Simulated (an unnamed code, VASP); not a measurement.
**TiAl in VASP and in the unnamed code**

```xyz
2
Lattice="2.9482 -0.0177 -0.0490 -1.4895 2.5782 0.0517 -0.0799 0.0512 4.6850" Properties=species:S:1:pos:R:3 pbc="T T T"
Ti   -0.0593    0.1384   -0.0335
Al    0.0091    1.6001    2.3941
```

Change from the starting cell: all atoms moved at random, cell strained at random.

Alike in both runs: task single point; functional PBE; k mesh 14 × 14 × 8; occupations gaussian, width 0.1 eV; no spin polarisation.

|  | VASP | unnamed code |
| --- | --- | --- |
| version | VASP 6.6.1 | unnamed code |
| potentials or method | VASP PAW PBE potentials, release 64 (Ti_sv, Al) | scalar-relativistic, plane waves, PAW |
| plane-wave cutoff (eV) | 500 | 420 |
| valence electrons in the cell | 15 | 15 |

|  | VASP | unnamed code | unnamed code less VASP |
| --- | --- | --- | --- |
| gap on the k mesh at the Fermi level (eV) | none | none | - |
| pressure (GPa) | -4.4 | -4.3 | +0.08 |
| traceless stress, the component that is largest in VASP (GPa) | -4.16 | -4.15 | +0.011 |
| rms of the force components (eV/Å) | 0.485 | 0.485 | +0.0001 |

Atom by atom the forces differ by 0.001 eV/Å (rms over components). A gap of «none» marks a metal or a gap that the smearing closes.
